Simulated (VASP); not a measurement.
# Be24Cl in VASP: a series of runs

The runs below take Be24Cl through single point, with LDA.

Program: VASP 6.6.1. These are calculated values, not measurements. Logs are shortened: lines on timing, memory, paths and dates and some standing lists are left out, and cuts for length are marked.

## Step 1: The cell of the first run

The cell holds a slab with vacuum, 25 atoms: a = 4.452 Å, b = 7.033 Å, c = 19.800 Å, α = 90.00°, β = 90.00°, γ = 90.00°.

## Step 2: Single point, LDA

INCAR reads:

```
SYSTEM = Be24Cl
PREC     = Accurate       ! precision mode
ENCUT    = 520            ! plane-wave cutoff, eV
EDIFF    = 1E-7           ! SCF threshold, eV
ISMEAR   = 0              ! smearing method
SIGMA    = 0.1            ! smearing width, eV
LREAL    = Auto         
LASPH    = .TRUE.         ! aspherical terms in the spheres
NELM     = 80             ! most SCF steps
ALGO     = Normal         ! electronic algorithm
ISIF     = 2              ! what is computed and relaxed
LWAVE    = .FALSE.        ! write WAVECAR
LCHARG   = .FALSE.        ! write CHGCAR
LDIPOL   = .TRUE.       
IDIPOL   = 3            
DIPOL    = 0.5 0.5 0.321
NBANDS   = 46             ! bands
```

KPOINTS reads:

```
regular mesh
0
G
  6 4 1
  0 0 0
```

POSCAR reads:

```
Be24Cl
1.0
    4.4524297778      0.0000000000      0.0000000000
    0.0000000000      7.0331519559      0.0000000000
    0.0000000000      0.0000000000     19.7998741415
Be Cl
24 1
Direct
    0.0000000000      0.3750000000      0.2020214862
    0.0000000000      0.8750000000      0.2020214862
    0.5000000000      0.3750000000      0.2020214862
    0.5000000000      0.8750000000      0.2020214862
    0.2500000000      0.1250000000      0.2344789088
    0.2500000000      0.6250000000      0.2344789088
    0.7500000000      0.1250000000      0.2344789088
    0.7500000000      0.6250000000      0.2344789088
    0.2500000000      0.3750000000      0.2993937541
    0.2500000000      0.8750000000      0.2993937541
    0.7500000000      0.3750000000      0.2993937541
    0.7500000000      0.8750000000      0.2993937541
    0.0000000000      0.1250000000      0.3261495625
    0.0000000000      0.6250000000      0.3261495625
    0.5000000000      0.1250000000      0.3261495625
    0.5000000000      0.6250000000      0.3261495625
    0.0000000000      0.3750000000      0.3969669015
    0.0000000000      0.8750000000      0.3969669015
    0.5000000000      0.3750000000      0.3969669015
    0.5000000000      0.8750000000      0.3969669015
    0.2500000000      0.1250000000      0.4191882273
    0.2500000000      0.6250000000      0.4191882273
    0.7500000000      0.1250000000      0.4191882273
    0.7500000000      0.6250000000      0.4191882273
    0.5000000000      0.1875000000      0.5052612386
```

Potentials or basis: VASP PAW LDA potentials, release 64 (Be, Cl).

The run is started by

```bash
> cat potpaw_LDA.64/Be/POTCAR potpaw_LDA.64/Cl/POTCAR > POTCAR
> mpirun -np 1 vasp_std > vasp.out
```

OUTCAR:

```text
SYSTEM = Be24Cl
   PREC = Accurate
   ENCUT = 520
   EDIFF = 1E-7
   ISMEAR = 0
   LREAL = Auto
   LASPH = .TRUE.
   NELM = 80
   ISIF = 2

 ion  position               nearest neighbor table
   1  0.000  0.375  0.202-   5 2.18   6 2.18   7 2.18   8 2.18   3 2.23   3 2.23  11 2.23   9 2.23

   2  0.000  0.875  0.202-   5 2.18   6 2.18   7 2.18   8 2.18   4 2.23   4 2.23  12 2.23  10 2.23

   3  0.500  0.375  0.202-   5 2.18   6 2.18   7 2.18   8 2.18   1 2.23   1 2.23  11 2.23   9 2.23
[... 39 lines left out ...]
  23  0.750  0.125  0.419-  25 2.08  18 2.13  19 2.13  20 2.13  17 2.13  15 2.15  13 2.15  21 2.23
                            21 2.23
  24  0.750  0.625  0.419-  17 2.13  18 2.13  19 2.13  20 2.13  14 2.15  16 2.15  22 2.23  22 2.23

  25  0.500  0.188  0.505-  21 2.08  23 2.08  19 2.52

  LATTYP: Found a simple orthorhombic cell.
 ALAT       =     4.4524297778
 B/A-ratio  =     1.5796210849
 C/A-ratio  =     4.4469817896

  Lattice vectors:

 A1 = (   4.4524297778,   0.0000000000,   0.0000000000)
 A2 = (   0.0000000000,   7.0331519559,   0.0000000000)
 A3 = (   0.0000000000,   0.0000000000,  19.7998741415)

Analysis of symmetry for initial positions (statically):
=====================================================================
 Subroutine PRICEL returns:
 Original cell was already a primitive cell.

 Routine SETGRP: Setting up the symmetry group for a
 simple orthorhombic supercell.

 Subroutine GETGRP returns: Found  2 space group operations
 (whereof  2 operations were pure point group operations)
 out of a pool of  8 trial point group operations.

The static configuration has the point symmetry C_1h.

Analysis of symmetry for dynamics (positions and initial velocities):
=====================================================================
 Subroutine PRICEL returns:
 Original cell was already a primitive cell.

 Routine SETGRP: Setting up the symmetry group for a
 simple orthorhombic supercell.

 Subroutine GETGRP returns: Found  2 space group operations
 (whereof  2 operations were pure point group operations)
 out of a pool of  8 trial point group operations.

The dynamic configuration has the point symmetry C_1h.

 Subroutine INISYM returns: Found  2 space group operations
 (whereof  2 operations are pure point group operations),
 and found     1 'primitive' translations

----------------------------------------------------------------------------------------

                                     Primitive cell

  volume of cell :     620.0254

  direct lattice vectors                    reciprocal lattice vectors
     4.452429778  0.000000000  0.000000000     0.224596468  0.000000000  0.000000000
     0.000000000  7.033151956  0.000000000     0.000000000  0.142183761  0.000000000
     0.000000000  0.000000000 19.799874141     0.000000000  0.000000000  0.050505372

  length of vectors
     4.452429778  7.033151956 19.799874141     0.224596468  0.142183761  0.050505372

  position of ions in fractional coordinates (direct lattice)
     0.000000000  0.375000000  0.202021486
     0.000000000  0.875000000  0.202021486
     0.500000000  0.375000000  0.202021486
     0.500000000  0.875000000  0.202021486
     0.250000000  0.125000000  0.234478909
     0.250000000  0.625000000  0.234478909
[... 17 lines left out ...]
     0.750000000  0.625000000  0.419188227
     0.500000000  0.187500000  0.505261239

  ion indices of the primitive-cell ions
   primitive index   ion index
                 1           1
                 2           2
                 3           3
                 4           4
                 5           5
                 6           6
[... 17 lines left out ...]
                24          24
                25          25

----------------------------------------------------------------------------------------

 KPOINTS: regular mesh

Automatic generation of k-mesh.
 Grid dimensions read from file:
 generate k-points for:    6    4    1

 Generating k-lattice:

  Cartesian coordinates                     Fractional coordinates (reciprocal lattice)
     0.037432745  0.000000000  0.000000000     0.166666667  0.000000000  0.000000000
     0.000000000  0.035545940  0.000000000     0.000000000  0.250000000  0.000000000
     0.000000000  0.000000000  0.050505372     0.000000000  0.000000000  1.000000000

  Length of vectors
     0.037432745  0.035545940  0.050505372

  Shift w.r.t. Gamma in fractional coordinates (k-lattice)
     0.000000000  0.000000000  0.000000000

 Subroutine IBZKPT returns following result:
 ===========================================

 Found     12 irreducible k-points:

 Following reciprocal coordinates:
            Coordinates               Weight
  0.000000  0.000000  0.000000      1.000000
  0.166667  0.000000  0.000000      2.000000
  0.333333  0.000000  0.000000      2.000000
  0.500000  0.000000  0.000000      1.000000
  0.000000  0.250000  0.000000      2.000000
  0.166667  0.250000  0.000000      4.000000
  0.333333  0.250000  0.000000      4.000000
  0.500000  0.250000  0.000000      2.000000
  0.000000  0.500000  0.000000      1.000000
  0.166667  0.500000  0.000000      2.000000
  0.333333  0.500000  0.000000      2.000000
  0.500000  0.500000  0.000000      1.000000
   k-points           NKPTS =     12   k-points in BZ     NKDIM =     12   number of bands    NBANDS=     46
   number of dos      NEDOS =    301   number of ions     NIONS =     25
   total plane-waves  NPLWV = 291600
   dimension x,y,z NGX =    36 NGY =   54 NGZ =  150
   dimension x,y,z NGXF=    72 NGYF=  108 NGZF=  300
   ions per type =              24   1
   NGX,Y,Z   is equivalent  to a cutoff of  13.44, 12.76, 12.59 a.u.
   NGXF,Y,Z  is equivalent  to a cutoff of  26.88, 25.53, 25.19 a.u.
 SYSTEM =  Be24Cl
   PREC   = accura    normal or accurate (medium, high low for compatibility)
   ISTART =      0    job   : 0-new  1-cont  2-samecut
   ICHARG =      2    charge: 1-file 2-atom 10-const
   ISPIN  =      1    spin polarized calculation?
   LNONCOLLINEAR =      F non collinear calculations
   LSORBIT =      F    spin-orbit coupling
   LASPH  =      T    aspherical Exc in radial PAW
   ENCUT  =  520.0 eV  38.22 Ry    6.18 a.u.   8.28 13.08 36.81*2*pi/ulx,y,z
   NELM   =     80;   NELMIN=  2; NELMDL= -5     # of ELM steps
   EDIFF  = 0.1E-06   stopping-criterion for ELM
   LREAL  =      T    real-space projection
   EDIFFG = 0.1E-05   stopping-criterion for IOM
   NSW    =      0    number of steps for IOM
   IBRION =     -1    ionic relax: 0-MD 1-quasi-New 2-CG
   NFREE  =      0    steps in history (QN), initial steepest desc. (CG)
   ISIF   =      2    stress and relaxation
   ISYM   =      2    0-nonsym 1-usesym 2-fastsym
   POTIM  = 0.5000    time-step for ionic-motion
   TEBEG  =    0.0;   TEEND  =   0.0 temperature during run
   PSTRESS=    0.0 pullay stress
   NELECT =      55.0000    total number of electrons
   NUPDOWN=      -1.0000    fix difference up-down
   EMIN   =  10.00;   EMAX   =-10.00  energy-range for DOS
   EFERMI =   0.00;   METHOD = LEGACY
   ISMEAR =     0;   SIGMA  =   0.10  broadening in eV -4-tet -1-fermi 0-gaus
   EFERMI_NEDOS =   21; number of points for ismear=-14 and -15
   IALGO  =     38    algorithm
   IMIX   =      4    mixing-type and parameters
     AMIX     =   0.40;   BMIX     =  1.00
     AMIX_MAG =   1.60;   BMIX_MAG =  1.00
  volume/ion in A,a.u.               =      24.80       167.37
  Fermi-wavevector in a.u.,A,eV,Ry     =   0.730117  1.379721  7.252872  0.533071
  Thomas-Fermi vector in A             =   1.822008
   LORBIT       =      0    0 simple, 1 ext, 2 COOP (PROOUT), +10 PAW based schemes
   GGA     = CA    functional components
   LHFCALC =     F    Hartree Fock is set to
   AEXX    =    0.0000 exact exchange contribution
   IVDW    =     0    specifies the selected vdW correction
   LEPSILON=     F    determine dielectric tensor
   LRPA    =     F    only Hartree local field effects (RPA)
 non-spin polarized calculation
 Gauss-broadening in eV      SIGMA  =   0.10
  energy-cutoff  :      520.00
  volume of cell :      620.03
 maximum number of plane-waves:     16734
 NGX is ok and might be reduce to    36

 dipolmoment           0.000000      0.000000     -0.084095 electrons x Angstroem

 number of electron      55.0000000 magnetization

 dipolmoment           0.000000      0.000000      0.110941 electrons x Angstroem

 Free energy of the ion-electron system (eV)
  ---------------------------------------------------
  ext. energy  EPLUGINS =         0.00000000
  ---------------------------------------------------
  free energy    TOTEN  =       -96.89070436 eV

  energy without entropy =      -96.87341688  energy(sigma->0) =      -96.88206062

 E-fermi :  -1.1012     XC(G=0):  -4.4520

 val. band max:       -1.1434234705   @ k =   0.5000   0.2500   0.0000
 cond. band min:      -1.0531867739   @ k =   0.0000   0.0000   0.0000
 fundamental gap:      0.0902366966
 Fermi energy:        -1.1011902960

 k-point     1 :       0.0000    0.0000    0.0000
  band No.  band energies     occupation
      1     -17.2746      2.00000
      2     -11.4638      2.00000
      3      -9.4368      2.00000
      4      -9.3290      2.00000
      5      -9.3187      2.00000
      6      -7.5371      2.00000
[... 493 lines left out ...]
     38       3.5435      0.00000
     39       3.6944      0.00000
 [bands above 39 left out]

------------------------ aborting loop because EDIFF is reached ----------------------------------------

 vacuum level on the upper side and lower side of the slab       (xc-potential included)         0.265        -0.349

  FORCE on cell =-STRESS in cart. coord.  units (eV):
  Direction    XX          YY          ZZ          XY          YZ          ZX
  --------------------------------------------------------------------------------------
  -------------------------------------------------------------------------------------
  Total        1.8246882     -3.8281677     -0.1530279      0.0000000     -1.0630740      0.0000000
  in kB        4.7150874     -9.8921805     -0.3954318      0.0000000     -2.7470375      0.0000000
  external PRESSURE =      -1.8575083 kB  Pullay stress =       0.0000000 kB

 VOLUME and BASIS-vectors are now :
 -----------------------------------------------------------------------------
  energy-cutoff  :      520.00
  volume of cell :      620.03
      direct lattice vectors                 reciprocal lattice vectors
     4.452429778  0.000000000  0.000000000     0.224596468  0.000000000  0.000000000
     0.000000000  7.033151956  0.000000000     0.000000000  0.142183761  0.000000000
     0.000000000  0.000000000 19.799874141     0.000000000  0.000000000  0.050505372

 POSITION                                       TOTAL-FORCE (eV/Angst)
 -----------------------------------------------------------------------------------
      0.00000      2.63743      4.00000         0.000000     -0.062751      0.547114
      0.00000      6.15401      4.00000         0.000000      0.050394      0.535548
      2.22621      2.63743      4.00000         0.000000      0.090803      0.610845
      2.22621      6.15401      4.00000         0.000000     -0.195105      0.586634
      1.11311      0.87914      4.64265        -0.034229      0.039660     -0.608003
      1.11311      4.39572      4.64265         0.014133      0.029609     -0.792467
[... 17 lines left out ...]
      3.33932      4.39572      8.29987         0.069410      0.028646      0.014080
      2.22621      1.31872     10.00411         0.000000     -0.387730      0.001715
 -----------------------------------------------------------------------------------
    total drift:                                0.000000      0.003951     -0.002880

  FREE ENERGIE OF THE ION-ELECTRON SYSTEM (eV)
  ---------------------------------------------------
  free  energy   TOTEN  =       -96.8907043557 eV

  energy  without entropy=      -96.8734168807  energy(sigma->0) =      -96.88206062

 vacuum level on the upper side and lower side of the slab         3.955         3.323
```

Wall time 24 min (1 thread of Intel Xeon 6975P-C (Granite Rapids), shared host); peak memory 0.58 GiB.

What came out:

```
Free energy            : -96.8907 eV
Largest force          : 0.793 eV/Å
Band gap on the k mesh : zero (an odd number of electrons rules out a gap without spin polarisation)
```

Forces on the atoms (eV/Å):
```
Be   0.000 -0.063  0.547
Be   0.000  0.050  0.536
Be   0.000  0.091  0.611
Be   0.000 -0.195  0.587
Be  -0.034  0.040 -0.608
Be   0.014  0.030 -0.792
Be   0.034  0.040 -0.608
Be  -0.014  0.030 -0.792
Be  -0.099  0.078  0.087
Be  -0.039 -0.090  0.010
Be   0.099  0.078  0.087
Be   0.039 -0.090  0.010
Be   0.000  0.026  0.171
Be   0.000  0.034  0.020
Be   0.000 -0.024  0.343
Be   0.000  0.144 -0.149
Be   0.000  0.500 -0.547
Be   0.000 -0.247 -0.185
Be   0.000  0.507 -0.130
Be   0.000 -0.489 -0.475
Be   0.166 -0.059  0.625
Be  -0.069  0.029  0.014
Be  -0.166 -0.059  0.625
Be   0.069  0.029  0.014
Cl   0.000 -0.388  0.002
```

## Step 3: Single point, LDA

INCAR reads:

```
ALGO = Normal
DIPOL = 0.5 0.5 0.321
EDIFF = 1E-7
ENCUT = 520
IDIPOL = 3
ISIF = 2
ISMEAR = 0
LASPH = True
LCHARG = False
LDIPOL = True
LREAL = Auto
LWAVE = False
NBANDS = 46
NELM = 60
PREC = Accurate
SIGMA = 0.1
```

KPOINTS reads:

```
k-points
0
Gamma
  6 4 1
```

Changes to POSCAR since step 2:

```diff
@@ -32,2 +32,2 @@
     0.7500000000      0.6250000000      0.4191882273
-    0.5000000000      0.1875000000      0.5052612386
+    0.5000000000      0.3125000000      0.5033911403
```

Potentials or basis: VASP PAW LDA potentials, release 64 (Be, Cl).

The run is started by

```bash
> cat potpaw_LDA.64/Be/POTCAR potpaw_LDA.64/Cl/POTCAR > POTCAR
> mpirun -np 1 vasp_std > vasp.out
```

OUTCAR:

```text
EDIFF = 1E-7
   ENCUT = 520
   ISIF = 2
   ISMEAR = 0
   LASPH = True
   LREAL = Auto
   NELM = 60
   PREC = Accurate

 ion  position               nearest neighbor table
   1  0.000  0.375  0.202-   5 2.18   6 2.18   7 2.18   8 2.18   3 2.23   3 2.23  11 2.23   9 2.23

   2  0.000  0.875  0.202-   5 2.18   6 2.18   7 2.18   8 2.18   4 2.23   4 2.23  12 2.23  10 2.23

   3  0.500  0.375  0.202-   5 2.18   6 2.18   7 2.18   8 2.18   1 2.23   1 2.23  11 2.23   9 2.23
[... 39 lines left out ...]
  23  0.750  0.125  0.419-  17 2.13  18 2.13  19 2.13  20 2.13  13 2.15  15 2.15  21 2.23  21 2.23
                            25 2.40
  24  0.750  0.625  0.419-  17 2.13  18 2.13  19 2.13  20 2.13  14 2.15  16 2.15  22 2.23  22 2.23

  25  0.500  0.312  0.503-  19 2.15  21 2.40  23 2.40

[... 745 lines left out ...]
  external PRESSURE =      -1.6229498 kB  Pullay stress =       0.0000000 kB

 VOLUME and BASIS-vectors are now :
 -----------------------------------------------------------------------------
  energy-cutoff  :      520.00
  volume of cell :      620.03
      direct lattice vectors                 reciprocal lattice vectors
     4.452429778  0.000000000  0.000000000     0.224596468  0.000000000  0.000000000
     0.000000000  7.033151956  0.000000000     0.000000000  0.142183761  0.000000000
     0.000000000  0.000000000 19.799874141     0.000000000  0.000000000  0.050505372

 POSITION                                       TOTAL-FORCE (eV/Angst)
 -----------------------------------------------------------------------------------
      0.00000      2.63743      4.00000         0.000000     -0.027408      0.502290
      0.00000      6.15401      4.00000         0.000000     -0.001075      0.585797
      2.22621      2.63743      4.00000         0.000000      0.018015      0.561217
      2.22621      6.15401      4.00000         0.000000     -0.138163      0.465578
      1.11311      0.87914      4.64265        -0.008831      0.055156     -0.666911
      1.11311      4.39572      4.64265        -0.007341      0.035655     -0.683607
[... 17 lines left out ...]
      3.33932      4.39572      8.29987         0.331511      0.197283     -0.154890
      2.22621      2.19786      9.96708         0.000000     -1.135463      0.019753
 -----------------------------------------------------------------------------------
    total drift:                                0.000000      0.004592     -0.002879

  FREE ENERGIE OF THE ION-ELECTRON SYSTEM (eV)
  ---------------------------------------------------
  free  energy   TOTEN  =       -96.0987487557 eV

  energy  without entropy=      -96.0735365384  energy(sigma->0) =      -96.08614265

 vacuum level on the upper side and lower side of the slab         3.902         3.471
```

stdout:

```text
POSCAR found type information on POSCAR BeCl
 POSCAR found :  2 types and      25 ions
 scaLAPACK will be used
 LDA part: xc-table for (Slater(with rela. corr.)+CA(PZ))
 , standard interpolation
 POSCAR, INCAR and KPOINTS ok, starting setup
 FFT: planning ... GRIDC
 FFT: planning ... GRID_SOFT
 FFT: planning ... GRID
 WAVECAR not read
 entering main loop
```

Wall time 23 min (1 thread of Intel Xeon 6975P-C (Granite Rapids), shared host); peak memory 0.58 GiB.

What came out:

- Free energy: -96.0987 eV
- Largest force: 1.136 eV/Å
- Band gap on the k mesh: zero (an odd number of electrons rules out a gap without spin polarisation)

Forces on the atoms (eV/Å):
```
Be   0.000 -0.027  0.502
Be   0.000 -0.001  0.586
Be   0.000  0.018  0.561
Be   0.000 -0.138  0.466
Be  -0.009  0.055 -0.667
Be  -0.007  0.036 -0.684
Be   0.009  0.055 -0.667
Be   0.007  0.036 -0.684
Be  -0.190  0.056  0.121
Be  -0.066 -0.040  0.115
Be   0.190  0.056  0.121
Be   0.066 -0.040  0.115
Be   0.000  0.058  0.010
Be   0.000  0.034 -0.144
Be   0.000  0.012  0.386
Be   0.000  0.075  0.177
Be   0.000  0.445 -0.938
Be   0.000 -0.080  0.011
Be   0.000  0.258  0.251
Be   0.000 -0.070 -0.162
Be   0.062 -0.028  0.406
Be  -0.332  0.197 -0.155
Be  -0.062 -0.028  0.406
Be   0.332  0.197 -0.155
Cl   0.000 -1.135  0.020
```

Levels at points of the mesh, in eV from the Fermi level:
```tsv
k point	band 24	band 25	band 26	band 27	band 28	band 29	band 30	band 31
(0.00, 0.00, 0.00)	-2.29	-1.31	-1.05	-0.06	0.00	0.32	0.75	1.25
(0.50, 0.00, 0.00)	-1.37	-0.69	0.04	0.66	0.66	1.25	1.40	1.42
(0.00, 0.50, 0.00)	-1.20	-1.16	-1.03	-1.00	-0.64	0.12	0.38	1.24
(0.50, 0.50, 0.00)	-1.57	-0.60	-0.43	-0.01	0.29	0.37	0.43	0.57
```

The gap in the log of VASP goes by the Fermi energy; the results here count the filled bands.